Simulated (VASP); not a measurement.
# MgS (Fm-3m) in VASP: single point with PBE

Aim: the single point of MgS with PBE.

All numbers are computed with VASP 6.6.1; they aren't measurements. Logs are shortened: lines on timing, memory, paths and dates and some standing lists are left out, and cuts for length are marked.

**1. The cell of the first run**

It takes space group Fm-3m (No. 225, cubic). Conventional cell: a = 5.170 Å, b = 5.170 Å, c = 5.170 Å, α = 90.00°, β = 90.00°, γ = 90.00°. Within 3.4 Å of S (site symmetry m-3m) lie 6 Mg at 2.59 Å. Within 3.4 Å of Mg (site symmetry m-3m) lie 6 S at 2.59 Å.

**2. Single point, PBE**

POSCAR

```
MgS
1.0
    0.0000000000      2.5851610000      2.5851610000
    2.5851610000      0.0000000000      2.5851610000
    2.5851610000      2.5851610000      0.0000000000
S Mg
1 1
Direct
    0.5000000000      0.5000000000      0.5000000000
    0.0000000000      0.0000000000      0.0000000000
```

INCAR.step1

```
ALGO     = Normal         # electronic algorithm
EDIFF    = 1E-6           # SCF threshold, eV
ENCUT    = 520            # plane-wave cutoff, eV
GGA      = PE             # functional
GGA_COMPAT= F            
ISIF     = 2              # what is computed and relaxed
ISMEAR   = -1             # smearing method
LASPH    = T              # aspherical terms in the spheres
LCHARG   = T              # write CHGCAR
LORBIT   = 11             # projections on sites
LREAL    = F              # projectors in reciprocal space
LWAVE    = F              # write WAVECAR
NBANDS   = 11             # bands
NEDOS    = 2001           # points of the DOS
NELM     = 120            # most SCF steps
PREC     = Accurate       # precision mode
SIGMA    = 0.0183         # smearing width, eV
```

KPOINTS.step1

```
k-points
0
Gamma
  9 9 9
```

INCAR.step2

```
ALGO     = Normal         # electronic algorithm
EDIFF    = 1E-6           # SCF threshold, eV
ENCUT    = 520            # plane-wave cutoff, eV
GGA      = PE             # functional
GGA_COMPAT= F            
ICHARG   = 11             # starting density
ISIF     = 2              # what is computed and relaxed
ISMEAR   = -5             # smearing method
LASPH    = T              # aspherical terms in the spheres
LCHARG   = F              # write CHGCAR
LORBIT   = 11             # projections on sites
LREAL    = F              # projectors in reciprocal space
LWAVE    = F              # write WAVECAR
NBANDS   = 11             # bands
NEDOS    = 2001           # points of the DOS
NELM     = 120            # most SCF steps
PREC     = Accurate       # precision mode
SIGMA    = 0.0183         # smearing width, eV
```

KPOINTS.step2

```
k-points
0
Gamma
  14 14 14
```

Potentials or basis: VASP PAW PBE potentials, release 64 (S, Mg).

Started as:

```console
cat potpaw_PBE.64/S/POTCAR potpaw_PBE.64/Mg/POTCAR > POTCAR
cp INCAR.step1 INCAR
cp KPOINTS.step1 KPOINTS
mpirun -np 1 vasp_std > vasp.out
cp INCAR.step2 INCAR
cp KPOINTS.step2 KPOINTS
mpirun -np 1 vasp_std > vasp.out
```

OUTCAR:

```text
EDIFF = 1E-6
   ENCUT = 520
   GGA = PE
   ICHARG = 11
   ISIF = 2
   ISMEAR = -5
   LASPH = T
   LORBIT = 11
   LREAL = F
   NELM = 120
   PREC = Accurate

 ion  position               nearest neighbor table
   1  0.500  0.500  0.500-   2 2.59   2 2.59   2 2.59   2 2.59   2 2.59   2 2.59
   2  0.000  0.000  0.000-   1 2.59   1 2.59   1 2.59   1 2.59   1 2.59   1 2.59

  LATTYP: Found a face centered cubic cell.
 ALAT       =     5.1703220000

  Lattice vectors:

 A1 = (   0.0000000000,   2.5851610000,   2.5851610000)
 A2 = (   2.5851610000,   0.0000000000,   2.5851610000)
 A3 = (   2.5851610000,   2.5851610000,   0.0000000000)

Analysis of symmetry for initial positions (statically):
=====================================================================
 Subroutine PRICEL returns:
 Original cell was already a primitive cell.

 Routine SETGRP: Setting up the symmetry group for a
 face centered cubic supercell.

 Subroutine GETGRP returns: Found 48 space group operations
 (whereof 48 operations were pure point group operations)
 out of a pool of 48 trial point group operations.

The static configuration has the point symmetry O_h .

Analysis of symmetry for dynamics (positions and initial velocities):
=====================================================================
 Subroutine PRICEL returns:
 Original cell was already a primitive cell.

 Routine SETGRP: Setting up the symmetry group for a
 face centered cubic supercell.

 Subroutine GETGRP returns: Found 48 space group operations
 (whereof 48 operations were pure point group operations)
 out of a pool of 48 trial point group operations.

The dynamic configuration has the point symmetry O_h .

 Subroutine INISYM returns: Found 48 space group operations
 (whereof 48 operations are pure point group operations),
 and found     1 'primitive' translations

----------------------------------------------------------------------------------------

                                     Primitive cell

  volume of cell :      34.5536

  direct lattice vectors                    reciprocal lattice vectors
     0.000000000  2.585161000  2.585161000    -0.193411552  0.193411552  0.193411552
     2.585161000  0.000000000  2.585161000     0.193411552 -0.193411552  0.193411552
     2.585161000  2.585161000  0.000000000     0.193411552  0.193411552 -0.193411552

  length of vectors
     3.655969747  3.655969747  3.655969747     0.334998634  0.334998634  0.334998634

  position of ions in fractional coordinates (direct lattice)
     0.500000000  0.500000000  0.500000000
     0.000000000  0.000000000  0.000000000

  ion indices of the primitive-cell ions
   primitive index   ion index
                 1           1
                 2           2

----------------------------------------------------------------------------------------

 KPOINTS: k-points

Automatic generation of k-mesh.
 Grid dimensions read from file:
 generate k-points for:   14   14   14

 Generating k-lattice:

  Cartesian coordinates                     Fractional coordinates (reciprocal lattice)
    -0.013815111  0.013815111  0.013815111     0.071428571  0.000000000  0.000000000
     0.013815111 -0.013815111  0.013815111     0.000000000  0.071428571  0.000000000
     0.013815111  0.013815111 -0.013815111     0.000000000  0.000000000  0.071428571

  Length of vectors
     0.023928474  0.023928474  0.023928474

  Shift w.r.t. Gamma in fractional coordinates (k-lattice)
     0.000000000  0.000000000  0.000000000

 TETIRR: Found    389 inequivalent tetrahedra from    16464

 Subroutine IBZKPT returns following result:
 ===========================================

 Found    104 irreducible k-points:

 Following reciprocal coordinates:
            Coordinates               Weight
  0.000000  0.000000  0.000000      1.000000
  0.071429  0.000000  0.000000      8.000000
  0.142857  0.000000  0.000000      8.000000
  0.214286  0.000000  0.000000      8.000000
  0.285714  0.000000  0.000000      8.000000
  0.357143  0.000000  0.000000      8.000000
[... 16 lines left out ...]
  0.214286  0.142857  0.000000     24.000000
  0.285714  0.142857  0.000000     24.000000
 [... further k-points ...]
   k-points           NKPTS =    104   k-points in BZ     NKDIM =    104   number of bands    NBANDS=     11
   number of dos      NEDOS =   2001   number of ions     NIONS =      2
   total plane-waves  NPLWV =  21952
   dimension x,y,z NGX =    28 NGY =   28 NGZ =   28
   dimension x,y,z NGXF=    56 NGYF=   56 NGZF=   56
   ions per type =               1   1
   NGX,Y,Z   is equivalent  to a cutoff of  12.73, 12.73, 12.73 a.u.
   NGXF,Y,Z  is equivalent  to a cutoff of  25.46, 25.46, 25.46 a.u.
 SYSTEM =  unknown system
   PREC   = accura    normal or accurate (medium, high low for compatibility)
   ISTART =      0    job   : 0-new  1-cont  2-samecut
   ICHARG =     11    charge: 1-file 2-atom 10-const
   ISPIN  =      1    spin polarized calculation?
   LNONCOLLINEAR =      F non collinear calculations
   LSORBIT =      F    spin-orbit coupling
   LASPH  =      T    aspherical Exc in radial PAW
   ENCUT  =  520.0 eV  38.22 Ry    6.18 a.u.   6.80  6.80  6.80*2*pi/ulx,y,z
   NELM   =    120;   NELMIN=  2; NELMDL=  0     # of ELM steps
   EDIFF  = 0.1E-05   stopping-criterion for ELM
   LREAL  =      F    real-space projection
   EDIFFG = 0.1E-04   stopping-criterion for IOM
   NSW    =      0    number of steps for IOM
   IBRION =     -1    ionic relax: 0-MD 1-quasi-New 2-CG
   NFREE  =      0    steps in history (QN), initial steepest desc. (CG)
   ISIF   =      2    stress and relaxation
   ISYM   =      2    0-nonsym 1-usesym 2-fastsym
   POTIM  = 0.5000    time-step for ionic-motion
   TEBEG  =    0.0;   TEEND  =   0.0 temperature during run
   PSTRESS=    0.0 pullay stress
   NELECT =       8.0000    total number of electrons
   NUPDOWN=      -1.0000    fix difference up-down
   EMIN   =  10.00;   EMAX   =-10.00  energy-range for DOS
   EFERMI =   0.00;   METHOD = LEGACY
   ISMEAR =    -5;   SIGMA  =   0.02  broadening in eV -4-tet -1-fermi 0-gaus
   EFERMI_NEDOS =   21; number of points for ismear=-14 and -15
   IALGO  =     38    algorithm
   IMIX   =      4    mixing-type and parameters
     AMIX     =   0.40;   BMIX     =  1.00
     AMIX_MAG =   1.60;   BMIX_MAG =  1.00
  volume/ion in A,a.u.               =      17.28       116.59
  Fermi-wavevector in a.u.,A,eV,Ry     =   1.005250  1.899646 13.749051  1.010527
  Thomas-Fermi vector in A             =   2.137917
   LORBIT       =     11    0 simple, 1 ext, 2 COOP (PROOUT), +10 PAW based schemes
   GGA     = PE    functional components
   LHFCALC =     F    Hartree Fock is set to
   AEXX    =    0.0000 exact exchange contribution
   IVDW    =     0    specifies the selected vdW correction
   LEPSILON=     F    determine dielectric tensor
   LRPA    =     F    only Hartree local field effects (RPA)
 non-spin polarized calculation
 Fermi weights with tetrahedron method with Bloechl corrections
  energy-cutoff  :      520.00
  volume of cell :       34.55
 maximum number of plane-waves:       950

 number of electron       7.9999999 magnetization

 Free energy of the ion-electron system (eV)
  ---------------------------------------------------
  ext. energy  EPLUGINS =         0.00000000
  ---------------------------------------------------
  free energy    TOTEN  =        -8.49519939 eV

  energy without entropy =       -8.49519939  energy(sigma->0) =       -8.49519939

 E-fermi :   3.8998     XC(G=0):  -9.7672

 val. band max:        3.8968386529   @ k =   0.0000   0.0000   0.0000
 cond. band min:       6.7138407460   @ k =   0.5000   0.5000   0.0000
 fundamental gap:      2.8170020931
 Fermi energy:         3.8998194716

 k-point     1 :       0.0000    0.0000    0.0000
  band No.  band energies     occupation
      1      -8.8799      2.00000
      2       3.8968      2.00000
      3       3.8968      2.00000
      4       3.8968      2.00000
      5       7.7597      0.00000
      6      11.8389      0.00000
      7      11.8389      0.00000
      8      11.8389      0.00000
      9      14.2677      0.00000
     10      14.2677      0.00000
     11      16.4799      0.00000

 k-point     2 :       0.0714    0.0000    0.0000
  band No.  band energies     occupation
      1      -8.8284      2.00000
      2       3.4924      2.00000
      3       3.8605      2.00000
      4       3.8605      2.00000
      5       8.0932      0.00000
      6      11.6830      0.00000
      7      11.9457      0.00000
      8      11.9457      0.00000
      9      13.9748      0.00000
     10      13.9748      0.00000
     11      16.8513      0.00000

 k-point     3 :       0.1429    0.0000    0.0000
  band No.  band energies     occupation
      1      -8.6780      2.00000
      2       2.5885      2.00000
      3       3.7630      2.00000
      4       3.7630      2.00000
      5       8.6883      0.00000
      6      11.5342      0.00000
      7      12.1247      0.00000
      8      12.1247      0.00000
      9      13.5860      0.00000
     10      13.5860      0.00000
     11      16.6308      0.00000

 k-point     4 :       0.2143    0.0000    0.0000
  band No.  band energies     occupation
      1      -8.4432      2.00000
      2       1.5516      2.00000
      3       3.6317      2.00000
      4       3.6317      2.00000
      5       8.9541      0.00000
      6      11.9081      0.00000
      7      11.9455      0.00000
      8      11.9455      0.00000
      9      13.8423      0.00000
     10      13.8423      0.00000
     11      16.1495      0.00000
[... 239 lines left out ...]
 k-point    22 :       0.1429    0.1429    0.0000
  band No.  band energies     occupation
      1      -8.6120      2.00000
      2       2.6551      2.00000
      3       3.4746      2.00000
      4       3.4746      2.00000
      5       9.1259      0.00000
      6      10.6607      0.00000
      7      12.1735      0.00000
      8      12.7246      0.00000
      9      12.7246      0.00000
     10      14.6121      0.00000
     11      17.9587      0.00000

 k-point    23 :       0.2143    0.1429    0.0000
  band No.  band energies     occupation
      1      -8.4395      2.00000
      2       1.9908      2.00000
      3       3.2958      2.00000
      4       3.3289      2.00000
      5       9.4872      0.00000
      6      10.4009      0.00000
      7      11.6188      0.00000
      8      12.9835      0.00000
      9      13.3423      0.00000
     10      14.8004      0.00000
     11      17.8653      0.00000

 k-point    24 :       0.2857    0.1429    0.0000
  band No.  band energies     occupation
      1      -8.1950      2.00000
      2       1.1517      2.00000
      3       3.1428      2.00000
      4       3.1442      2.00000
      5       9.4662      0.00000
      6      10.6549      0.00000
      7      11.2600      0.00000
      8      12.7649      0.00000
      9      14.2568      0.00000
     10      15.4599      0.00000
     11      17.5189      0.00000

 [... further k-points ...]

------------------------ aborting loop because EDIFF is reached ----------------------------------------

  FORCE on cell =-STRESS in cart. coord.  units (eV):
  Direction    XX          YY          ZZ          XY          YZ          ZX
  --------------------------------------------------------------------------------------
  -------------------------------------------------------------------------------------
  Total        0.5195016      0.5195016      0.5195016     -0.0000000      0.0000000     -0.0000000
  in kB       24.0882190     24.0882190     24.0882190     -0.0000000      0.0000000     -0.0000000
  external PRESSURE =      24.0882190 kB  Pullay stress =       0.0000000 kB

 VOLUME and BASIS-vectors are now :
 -----------------------------------------------------------------------------
  energy-cutoff  :      520.00
  volume of cell :       34.55
      direct lattice vectors                 reciprocal lattice vectors
     0.000000000  2.585161000  2.585161000    -0.193411552  0.193411552  0.193411552
     2.585161000  0.000000000  2.585161000     0.193411552 -0.193411552  0.193411552
     2.585161000  2.585161000  0.000000000     0.193411552  0.193411552 -0.193411552

 POSITION                                       TOTAL-FORCE (eV/Angst)
 -----------------------------------------------------------------------------------
      2.58516      2.58516      2.58516         0.000000     -0.000000     -0.000000
      0.00000      0.00000      0.00000        -0.000000      0.000000      0.000000
 -----------------------------------------------------------------------------------
    total drift:                                0.000000      0.000000      0.000000

  FREE ENERGIE OF THE ION-ELECTRON SYSTEM (eV)
  ---------------------------------------------------
  free  energy   TOTEN  =        -8.4951993923 eV

  energy  without entropy=       -8.4951993923  energy(sigma->0) =       -8.49519939

 total charge

# of ion       s       p       d       tot
------------------------------------------
    1        1.314   2.513   0.000   3.827
    2        0.138   0.132   0.042   0.312
--------------------------------------------------
tot          1.452   2.645   0.042   4.138
```

Wall time 29 s (1 thread of Intel Xeon 8481C, shared host); peak memory 0.17 GiB.

What came out:

- Valence electrons inside the program's atomic spheres: S 3.83; Mg 0.31
